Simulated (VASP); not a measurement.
# ZrZn: elastic constants with PBEsol

The system is ZrZn.

```
Zr Zn
1.0
     3.28354    0.00000    0.00000
     0.00000    3.28354    0.00000
     0.00000    0.00000    3.28354
Zr Zn
1 1
Direct
  0.50000 0.50000 0.50000
  0.00000 0.00000 0.00000
```

* Program: VASP 6.6.1
* Task: elastic constants
* Functional: PBEsol
* Potentials or basis: VASP PAW PBE potentials, release 64 (Zr_sv, Zn)
* Cutoff: 600 eV
* k mesh: 14 × 14 × 14
* Occupations: fermi-dirac, width 0.05 eV
* Spin: no spin polarisation
* Dipole correction: no
* Ions in elastic constants: relaxed
* Further INCAR settings: ALGO = Normal; EDIFF = 1e-08; IBRION = 6; POTIM = 0.015; NSW = 1; ISIF = 3

```yaml
Elastic_constants_C11_C12_C44: 159, 106, 79 GPa
Voigt_bulk_modulus: 123 GPa
Highest_phonon_frequency_at_Γ: 183 cm⁻¹
```

Phonon frequencies in cm⁻¹ (negative: imaginary):
```tsv
q point	frequencies
(0.000, 0.000, 0.000)	0 0 0 183 183 183
```

Elastic tensor in Voigt notation (GPa, in the Cartesian axes of the cell as first typed):
```
159 106 106   0   0   0
106 159 106   0   0   0
106 106 159   0   0   0
  0   0   0  79   0   0
  0   0   0   0  79   0
  0   0   0   0   0  79
```

Clamped-ion elastic tensor (GPa):
```
159 106 106   0   0   0
106 159 106   0   0   0
106 106 159   0   0   0
  0   0   0  79   0   0
  0   0   0   0  79   0
  0   0   0   0   0  79
```

Wall time 61 min on 1 thread of Oxide Virtual Turin-like Processor (shared host), peak memory 0.94 GiB.

Pressure term: the cell is under a pressure of 1.2 GPa, the mean of the first three numbers on OUTCAR's first "in kB" line. By the convention of its IBRION = 6 tables, VASP leaves the pressure out of the nine constants of the upper-left block (C11, C12, …, C33). The slopes of stress against strain, which give the moduli and decide stability, include it. So 1.2 GPa was added to those nine, and the others, such as C44, are unchanged. That makes C11 159 GPa in place of 158, and the Voigt bulk modulus 123 GPa in place of 122.

Caveat: the cell is under stress, which shifts elastic constants; the PAW data sets were made with another functional, which shifts forces and pressure a little.
